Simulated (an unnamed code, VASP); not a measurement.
# Two plane-wave programs on ZrO2

File POSCAR:

```
ZrO2
1.0
   -2.0076021900      2.0076021900      5.3458867300
    2.0076021900     -2.0076021900      5.3458867300
    2.0076021900      2.0076021900     -5.3458867300
Zr O
2 4
Direct
    0.0000000000      0.0000000000      0.0000000000
    0.7500000000      0.2500000000      0.5000000000
    0.7983924700      0.7983924700      0.0000000000
    0.2016075300      0.2016075300      0.0000000000
    0.9516075300      0.4516075300      0.5000000000
    0.5483924700      0.0483924700      0.5000000000
```

Contents of INCAR.step1:

```
SYSTEM = ZrO2
  ALGO = Normal
  EDIFF = 1E-4
  ENCUT = 520
  GGA = PE
  ISMEAR = 0
  LASPH = .TRUE.
  LCHARG = .FALSE.
  LREAL = .FALSE.
  LWAVE = .TRUE.
  NBANDS = 33
  NELM = 100
  PREC = Accurate
  SIGMA = 0.1
```

Contents of INCAR.step2:

```
SYSTEM = ZrO2
  ALGO = Normal
  EDIFF = 1E-6
  ENCUT = 520
  ISIF = 2
  ISMEAR = 0
  ISTART = 1
  LASPH = .TRUE.
  LCHARG = .FALSE.
  LMIXTAU = .TRUE.
  LREAL = .FALSE.
  LWAVE = .FALSE.
  METAGGA = R2SCAN
  NBANDS = 33
  NELM = 100
  PREC = Accurate
  SIGMA = 0.1
```

KPOINTS

```
k-points
0
G
  6 6 6
  0 0 0
```

Input for the unnamed code:

```yaml
crystal:
  lattice:
    - [-2.00760219, 2.00760219, 5.34588673]
    - [2.00760219, -2.00760219, 5.34588673]
    - [2.00760219, 2.00760219, -5.34588673]
  atoms:
    - { symbol: Zr, position: [0.0, 0.0, 0.0] }
    - { symbol: Zr, position: [0.75, 0.25, 0.5] }
    - { symbol: O, position: [0.79839247, 0.79839247, 0.0] }
    - { symbol: O, position: [0.20160753, 0.20160753, 0.0] }
    - { symbol: O, position: [0.95160753, 0.45160753, 0.5] }
    - { symbol: O, position: [0.54839247, 0.04839247, 0.5] }
basis:
  ecutwfc: 500
kpoints:
  mp_grid: { grid: [6, 6, 6] }
hamiltonian:
  xc: r2scan
  pseudopotentials: { kind: paw, paw: { folder: soft_1 } }
scf:
  occupations: { method: gaussian, width: 0.1 }
output:
  forces: true
  stress: true
  eigenvalues: true
```

Alike in both runs: task single point; functional r2SCAN; k mesh 6 × 6 × 6; occupations gaussian, width 0.1 eV; no spin polarisation.

```csv
,VASP,unnamed code
version,VASP 6.6.1,unnamed code
potentials or method,"VASP PAW PBE potentials, release 64 (Zr_sv, O), cutoff 520 eV","scalar-relativistic, plane waves, PAW"
valence electrons in the cell,48,48
```

VASP gave:

| Property | Result |
| --- | --- |
| gap on the k mesh at the Fermi level (eV) | 4.48 |
| least direct gap on the mesh (eV) | 4.69 |
| pressure (GPa) | 0.2 |
| traceless stress, the component that is largest in VASP (GPa) | -0.07 |
| rms of the force components (eV/Å) | 0.014 |

Problem. Which values does the unnamed code return?

Solution. gap on the k mesh at the Fermi level (eV): 4.49; least direct gap on the mesh (eV): 4.70; pressure (GPa): -0.2; traceless stress, the component that is largest in VASP (GPa): -0.08; rms of the force components (eV/Å): 0.015.

VASP's potentials were made for PBE, not for r2SCAN. Atom by atom the forces differ by 0.002 eV/Å (rms over components).

Cost of the runs:

|  | unnamed code | VASP |
| --- | --- | --- |
| wall time | 2.9 s | not given |
| run on | 4 threads | 1 core |
| processor | Intel Xeon Platinum 8259CL (Skylake/Cascade Lake) | Intel Xeon Platinum 8259CL (Skylake/Cascade Lake) |
| launch command | `dft run input.yaml --threads 4 --pin off --max-ram 10240MiB --backend cpu --events-out ev --progress --plain --runs-dir out` | `mpirun -np 1 vasp_std > vasp.out` |

Each run was timed once on a shared host, so it is rough. A run may also have computed things that aren't shown. The unnamed code was a development build.
